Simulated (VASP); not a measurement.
# CsAg2H2 (C2/c) in VASP: single point with PBE

Aim: the single point of CsAg2H2 with PBE.

Everything below comes from runs of VASP 6.6.1. Logs are shortened: lines on timing, memory, paths and dates and some standing lists are left out, and cuts for length are marked.

### 1 The cell of the first run

The structure is monoclinic, space group C2/c (No. 15). The conventional cell has a = 8.885 Å, b = 8.951 Å, c = 6.247 Å, α = 90.00°, β = 130.86°, γ = 90.00°. Ag (site symmetry -1) has 2 H at 2.16 Å within 2.9 Å. Ag (site symmetry -1) has 2 H at 2.13 Å within 2.8 Å. H (site symmetry 1) has 2 Ag at 2.13 to 2.16 Å and 2 Cs at 2.36 to 2.44 Å and 1 H at 2.87 Å within 2.9 Å. Cs (site symmetry 2) has 4 H at 2.36 to 2.44 Å within 3.1 Å.

### 2 Single point, PBE

The input, INCAR:

```
SYSTEM = CsAg2H2
PREC     = Accurate       ! precision mode
ENCUT    = 500            ! plane-wave cutoff, eV
EDIFF    = 1E-6           ! SCF threshold, eV
ISMEAR   = -1             ! smearing method
SIGMA    = 0.1            ! smearing width, eV
LREAL    = .FALSE.        ! projectors in reciprocal space
LASPH    = .TRUE.         ! aspherical terms in the spheres
NELM     = 120            ! most SCF steps
ALGO     = Normal         ! electronic algorithm
ISIF     = 2              ! what is computed and relaxed
LWAVE    = .FALSE.        ! write WAVECAR
LCHARG   = .FALSE.        ! write CHGCAR
GGA      = PE             ! functional
NBANDS   = 44             ! bands
GGA_COMPAT= .FALSE.
```

The input, KPOINTS:

```
regular mesh
0
G
  5 6 5
  0 0 0
```

The input, POSCAR:

```
CsAg2H2
1.0
    2.9066810000      4.4755220000      3.3598000000
    6.2467300000      0.0000000000      0.0000000000
   -2.9066810000      4.4755220000     -3.3598000000
Ag H Cs
4 4 2
Direct
    0.0000000000      0.5000000000      0.5000000000
    0.0000000000      0.0000000000      0.5000000000
    0.5000000000      0.0000000000      0.5000000000
    0.0000000000      0.5000000000      0.0000000000
    0.6410000000      0.8650000000      0.7490000000
    0.2490000000      0.6350000000      0.1410000000
    0.3590000000      0.1350000000      0.2510000000
    0.7510000000      0.3650000000      0.8590000000
    0.3750000000      0.7500000000      0.8750000000
    0.6250000000      0.2500000000      0.1250000000
```

Potentials or basis: VASP PAW PBE potentials, release 64 (Ag, H, Cs_sv).

Run with:

```
$ cat potpaw_PBE.64/Ag/POTCAR potpaw_PBE.64/H/POTCAR potpaw_PBE.64/Cs_sv/POTCAR > POTCAR
$ mpirun -np 1 vasp_std > vasp.out
```

OUTCAR:

```text
SYSTEM = CsAg2H2
   PREC = Accurate
   ENCUT = 500
   EDIFF = 1E-6
   ISMEAR = -1
   LREAL = .FALSE.
   LASPH = .TRUE.
   NELM = 120
   ISIF = 2
   GGA = PE

 ion  position               nearest neighbor table
   1  0.000  0.500  0.500-   5 2.16   7 2.16   2 3.12   2 3.12   4 3.15   4 3.15   3 3.26   3 3.26

   2  0.000  0.000  0.500-   6 2.16   8 2.16   1 3.12   1 3.12   3 3.15   3 3.15   4 3.26   4 3.26

   3  0.500  0.000  0.500-   5 2.13   7 2.13   2 3.15   2 3.15   1 3.26   1 3.26   4 3.37   4 3.37

   4  0.000  0.500  0.000-   6 2.13   8 2.13   1 3.15   1 3.15   2 3.26   2 3.26   3 3.37   3 3.37

   5  0.641  0.865  0.749-   3 2.13   1 2.16
   6  0.249  0.635  0.141-   4 2.13   2 2.16
   7  0.359  0.135  0.251-   3 2.13   1 2.16
   8  0.751  0.365  0.859-   4 2.13   2 2.16
   9  0.375  0.750  0.875-
  10  0.625  0.250  0.125-

  LATTYP: Found a base centered monoclinic cell.
 ALAT       =     8.8852800689
 B/A-ratio  =     1.0074014472
 C/A-ratio  =     0.7030425548
 COS(beta)  =    -0.6542688531

  Lattice vectors:

 A1 = (  -2.9066810000,  -4.4755220000,  -3.3598000000)
 A2 = (  -2.9066810000,   4.4755220000,  -3.3598000000)
 A3 = (   6.2467300000,   0.0000000000,   0.0000000000)

Analysis of symmetry for initial positions (statically):
=====================================================================
 Subroutine PRICEL returns:
 Original cell was already a primitive cell.

 Routine SETGRP: Setting up the symmetry group for a
 base centered monoclinic supercell.

 Subroutine GETGRP returns: Found  4 space group operations
 (whereof  2 operations were pure point group operations)
 out of a pool of  4 trial point group operations.

The static configuration has the point symmetry S_2 .
 The point group associated with its full space group is C_2h.

Analysis of symmetry for dynamics (positions and initial velocities):
=====================================================================
 Subroutine PRICEL returns:
 Original cell was already a primitive cell.

 Routine SETGRP: Setting up the symmetry group for a
 base centered monoclinic supercell.

 Subroutine GETGRP returns: Found  4 space group operations
 (whereof  2 operations were pure point group operations)
 out of a pool of  4 trial point group operations.

The dynamic configuration has the point symmetry S_2 .
 The point group associated with its full space group is C_2h.

 Subroutine INISYM returns: Found  4 space group operations
 (whereof  2 operations are pure point group operations),
 and found     1 'primitive' translations

----------------------------------------------------------------------------------------

                                     Primitive cell

  volume of cell :     187.8624

  direct lattice vectors                    reciprocal lattice vectors
     2.906681000  4.475522000  3.359800000     0.000000000  0.111718812  0.148818382
     6.246730000  0.000000000  0.000000000     0.160083756  0.000000000 -0.138494080
    -2.906681000  4.475522000 -3.359800000     0.000000000  0.111718812 -0.148818382

  length of vectors
     6.306135714  6.246730000  6.306135714     0.186086012  0.211677630  0.186086012

  position of ions in fractional coordinates (direct lattice)
     1.000000000  0.500000000  0.500000000
     1.000000000  1.000000000  0.500000000
     0.500000000  0.000000000  0.500000000
     0.000000000  0.500000000  0.000000000
     0.641000000  0.865000000  0.749000000
     0.249000000  0.635000000  0.141000000
     0.359000000  0.135000000  0.251000000
     0.751000000  0.365000000  0.859000000
     0.375000000  0.750000000  0.875000000
     0.625000000  0.250000000  0.125000000

  ion indices of the primitive-cell ions
   primitive index   ion index
                 1           1
                 2           2
                 3           3
                 4           4
                 5           5
                 6           6
                 7           7
                 8           8
                 9           9
                10          10

----------------------------------------------------------------------------------------

 KPOINTS: regular mesh

Automatic generation of k-mesh.
 Grid dimensions read from file:
 generate k-points for:    5    6    5

 Generating k-lattice:

  Cartesian coordinates                     Fractional coordinates (reciprocal lattice)
     0.000000000  0.022343762  0.029763676     0.200000000  0.000000000 -0.000000000
     0.026680626  0.000000000 -0.023082347     0.000000000  0.166666667  0.000000000
     0.000000000  0.022343762 -0.029763676    -0.000000000  0.000000000  0.200000000

  Length of vectors
     0.037217202  0.035279605  0.037217202

  Shift w.r.t. Gamma in fractional coordinates (k-lattice)
     0.000000000  0.000000000  0.000000000

 Subroutine IBZKPT returns following result:
 ===========================================

 Found     48 irreducible k-points:

 Following reciprocal coordinates:
            Coordinates               Weight
  0.000000  0.000000  0.000000      1.000000
  0.200000  0.000000  0.000000      4.000000
  0.400000  0.000000  0.000000      4.000000
 -0.000000  0.166667  0.000000      2.000000
  0.200000  0.166667  0.000000      4.000000
  0.400000  0.166667  0.000000      4.000000
[... 16 lines left out ...]
 -0.400000  0.166667  0.200000      4.000000
 -0.200000  0.166667  0.200000      2.000000
 [... further k-points ...]
   k-points           NKPTS =     48   k-points in BZ     NKDIM =     48   number of bands    NBANDS=     44
   number of dos      NEDOS =    301   number of ions     NIONS =     10
   total plane-waves  NPLWV = 110592
   dimension x,y,z NGX =    48 NGY =   48 NGZ =   48
   dimension x,y,z NGXF=    96 NGYF=   96 NGZF=   96
   ions per type =               4   4   2
   NGX,Y,Z   is equivalent  to a cutoff of  12.65, 12.77, 12.65 a.u.
   NGXF,Y,Z  is equivalent  to a cutoff of  25.31, 25.55, 25.31 a.u.
 SYSTEM =  CsAg2H2
   PREC   = accura    normal or accurate (medium, high low for compatibility)
   ISTART =      0    job   : 0-new  1-cont  2-samecut
   ICHARG =      2    charge: 1-file 2-atom 10-const
   ISPIN  =      1    spin polarized calculation?
   LNONCOLLINEAR =      F non collinear calculations
   LSORBIT =      F    spin-orbit coupling
   LASPH  =      T    aspherical Exc in radial PAW
   ENCUT  =  500.0 eV  36.75 Ry    6.06 a.u.  11.50 11.39 11.50*2*pi/ulx,y,z
   NELM   =    120;   NELMIN=  2; NELMDL= -5     # of ELM steps
   EDIFF  = 0.1E-05   stopping-criterion for ELM
   LREAL  =      F    real-space projection
   EDIFFG = 0.1E-04   stopping-criterion for IOM
   NSW    =      0    number of steps for IOM
   IBRION =     -1    ionic relax: 0-MD 1-quasi-New 2-CG
   NFREE  =      0    steps in history (QN), initial steepest desc. (CG)
   ISIF   =      2    stress and relaxation
   ISYM   =      2    0-nonsym 1-usesym 2-fastsym
   POTIM  = 0.5000    time-step for ionic-motion
   TEBEG  =    0.0;   TEEND  =   0.0 temperature during run
   PSTRESS=    0.0 pullay stress
   NELECT =      66.0000    total number of electrons
   NUPDOWN=      -1.0000    fix difference up-down
   EMIN   =  10.00;   EMAX   =-10.00  energy-range for DOS
   EFERMI =   0.00;   METHOD = LEGACY
   ISMEAR =    -1;   SIGMA  =   0.10  broadening in eV -4-tet -1-fermi 0-gaus
   EFERMI_NEDOS =   21; number of points for ismear=-14 and -15
   IALGO  =     38    algorithm
   IMIX   =      4    mixing-type and parameters
     AMIX     =   0.40;   BMIX     =  1.00
     AMIX_MAG =   1.60;   BMIX_MAG =  1.00
  volume/ion in A,a.u.               =      18.79       126.78
  Fermi-wavevector in a.u.,A,eV,Ry     =   1.155162  2.182939 18.155601  1.334399
  Thomas-Fermi vector in A             =   2.291793
   LORBIT       =      0    0 simple, 1 ext, 2 COOP (PROOUT), +10 PAW based schemes
   GGA     = PE    functional components
   LHFCALC =     F    Hartree Fock is set to
   AEXX    =    0.0000 exact exchange contribution
   IVDW    =     0    specifies the selected vdW correction
   LEPSILON=     F    determine dielectric tensor
   LRPA    =     F    only Hartree local field effects (RPA)
 non-spin polarized calculation
  energy-cutoff  :      500.00
  volume of cell :      187.86
 maximum number of plane-waves:      4791
 NGX is ok and might be reduce to    48

 number of electron      66.0000011 magnetization

 Free energy of the ion-electron system (eV)
  ---------------------------------------------------
  ext. energy  EPLUGINS =         0.00000000
  ---------------------------------------------------
  free energy    TOTEN  =       -21.59118938 eV

  energy without entropy =      -21.48466523  energy(sigma->0) =      -21.53792730

 E-fermi :   4.1169     XC(G=0):  -9.6704

 val. band max:        4.1162135788   @ k =  -0.4000  -0.1667   0.2000
 cond. band min:       4.1300535600   @ k =  -0.0000   0.3333   0.0000
 fundamental gap:      0.0138399812
 Fermi energy:         4.1168800351

 k-point     1 :       0.0000    0.0000    0.0000
  band No.  band energies     occupation
      1     -17.8930      2.00000
      2     -17.6095      2.00000
      3      -5.7759      2.00000
      4      -5.4075      2.00000
      5      -5.0814      2.00000
      6      -5.0667      2.00000
[... 36 lines left out ...]
     43       9.8812      0.00000
     44      10.2637      0.00000

 k-point     2 :       0.2000    0.0000    0.0000
  band No.  band energies     occupation
      1     -17.8787      2.00000
      2     -17.6240      2.00000
      3      -5.7793      2.00000
      4      -5.4164      2.00000
      5      -5.3019      2.00000
      6      -4.8907      2.00000
[... 36 lines left out ...]
     43       9.7498      0.00000
     44      10.4194      0.00000

 k-point     3 :       0.4000    0.0000    0.0000
  band No.  band energies     occupation
      1     -17.8515      2.00000
      2     -17.6516      2.00000
      3      -5.7836      2.00000
      4      -5.5725      2.00000
      5      -5.3735      2.00000
      6      -4.7065      2.00000
[... 976 lines left out ...]
     43       9.4266      0.00000
     44      10.1185      0.00000

 k-point    24 :      -0.2000    0.1667    0.2000
  band No.  band energies     occupation
      1     -17.8245      2.00000
      2     -17.6793      2.00000
      3      -5.8403      2.00000
      4      -5.7027      2.00000
      5      -5.1178      2.00000
      6      -4.9808      2.00000
[... 36 lines left out ...]
     43       9.5694      0.00000
     44      10.0505      0.00000

 [... further k-points ...]
[... 5 lines left out ...]
  --------------------------------------------------------------------------------------
  -------------------------------------------------------------------------------------
  Total        7.5632983     -0.7524596     -0.8480811      0.0000000      0.0000000      5.7807062
  in kB       64.5033040     -6.4173229     -7.2328279      0.0000000      0.0000000     49.3005347
  external PRESSURE =      16.9510510 kB  Pullay stress =       0.0000000 kB

 VOLUME and BASIS-vectors are now :
 -----------------------------------------------------------------------------
  energy-cutoff  :      500.00
  volume of cell :      187.86
      direct lattice vectors                 reciprocal lattice vectors
     2.906681000  4.475522000  3.359800000     0.000000000  0.111718812  0.148818382
     6.246730000  0.000000000  0.000000000     0.160083756  0.000000000 -0.138494080
    -2.906681000  4.475522000 -3.359800000     0.000000000  0.111718812 -0.148818382

 POSITION                                       TOTAL-FORCE (eV/Angst)
 -----------------------------------------------------------------------------------
      1.67002      2.23776     -1.67990        -0.000000     -0.000000      0.000000
     -1.45334      2.23776     -1.67990        -0.000000     -0.000000      0.000000
      0.00000      4.47552      0.00000        -0.000000     -0.000000      0.000000
      3.12337      0.00000      0.00000        -0.000000     -0.000000      0.000000
      5.08950      6.22098     -0.36286         0.528578     -0.540083      1.864232
      4.28060      1.74545      0.36286        -0.528578     -0.540083     -1.864232
      1.15723      2.73007      0.36286        -0.528578      0.540083     -1.864232
      1.96613      7.20559     -0.36286         0.528578      0.540083      1.864232
      3.23171      5.59440     -1.67990        -0.000000     -1.630513      0.000000
      3.01502      3.35664      1.67990        -0.000000      1.630513      0.000000
 -----------------------------------------------------------------------------------
    total drift:                                0.000000     -0.000000      0.000000

  FREE ENERGIE OF THE ION-ELECTRON SYSTEM (eV)
  ---------------------------------------------------
  free  energy   TOTEN  =       -21.5911893796 eV

  energy  without entropy=      -21.4846652253  energy(sigma->0) =      -21.53792730
```

Wall time 4.8 min (1 thread of Intel Xeon (Emerald Rapids), shared host); peak memory 0.52 GiB.

Results:

| Property | Result |
| --- | --- |
| Free energy | -21.5912 eV |
| Pressure | 1.7 GPa |
| Largest force | 2.012 eV/Å |
| Band gap on the k mesh | zero (bands 33 and 34 overlap by 0.93 eV) |

Forces in eV/Å, atoms in the order of the input:
```
Ag   0.000  0.000  0.000
Ag   0.000  0.000  0.000
Ag   0.000  0.000  0.000
Ag   0.000  0.000  0.000
H    0.529 -0.540  1.864
H   -0.529 -0.540 -1.864
H   -0.529  0.540 -1.864
H    0.529  0.540  1.864
Cs   0.000 -1.631  0.000
Cs   0.000  1.631  0.000
```

Levels at points of the mesh, in eV from the Fermi level:
| k point | band 29 | band 30 | band 31 | band 32 | band 33 | band 34 | band 35 | band 36 | band 37 | band 38 |
| --- | --- | --- | --- | --- | --- | --- | --- | --- | --- | --- |
| (0.00, 0.00, 0.00) | -3.55 | -3.54 | -2.66 | -1.02 | 0.33 | 0.77 | 0.79 | 1.15 | 1.37 | 1.44 |
| (0.00, 0.50, 0.00) | -3.64 | -3.64 | -1.72 | -1.72 | -0.58 | -0.58 | 0.95 | 0.95 | 2.77 | 2.77 |

Caveat: the stress differs along the axes, from -1 to 6 GPa; spin-orbit coupling is left out, which moves the levels of the heavy elements; forces of over 1 eV/Å act on the atoms, so gaps and moduli don't describe the material at rest.
